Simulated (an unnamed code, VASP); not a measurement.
**One calculation of GaSb, two programs**

```
Ga Sb
1.0
     0.00000    3.06860    3.06860
     3.06860    0.00000    3.06860
     3.06860    3.06860    0.00000
Ga Sb
1 1
Direct
  0.00000 0.00000 0.00000
  0.25000 0.25000 0.25000
```

Alike in both runs: task relaxation of cell and atoms; functional LDA; k mesh 10 × 10 × 10; occupations gaussian, width 0.1 eV; no spin polarisation.

```csv
,VASP,unnamed code
version,VASP 6.6.1,unnamed code
potentials or method,"VASP PAW LDA potentials, release 64 (Ga_d, Sb), cutoff 600 eV","scalar-relativistic, plane waves, PAW"
valence electrons in the cell,18,28
```

|  | VASP | unnamed code | unnamed code less VASP |
| --- | --- | --- | --- |
| gap on the k mesh at the Fermi level, each at its own relaxed structure (eV) | 0.09 | 0.07 | -0.025 |
| relaxed volume (Å³/atom) | 27.76 | 27.67 | -0.095 |
| relaxed cell length with the largest relative difference (Å) | 4.282 | 4.277 | -0.0049 |

LDA's correlation is that of Perdew and Zunger in VASP and of Perdew and Wang (1992) in the unnamed code. VASP's potentials hold 18 valence electrons a cell and the unnamed code's 28, so a difference there can come from the potentials and not from the codes.

Spin-orbit coupling is off throughout.

Run times:

|  | VASP | unnamed code |
| --- | --- | --- |
| wall time | not given | 3.3 s |
| run on | 1 core | 4 threads |
| processor | Intel Xeon 6975P-C | AMD EPYC 9R45 (Zen 5) |
| launch command | `mpirun -np 1 vasp_std > vasp.out` | `dft run input.yaml --threads 4 --pin off --max-ram 10240MiB --backend cpu --events-out ev --progress --plain --runs-dir out` |

Each run was timed once on a host shared with other jobs, which can slow it. The unnamed code's time covers its whole relaxation, of 5 steps. The unnamed code was a development build. These times show the scale of the cost.
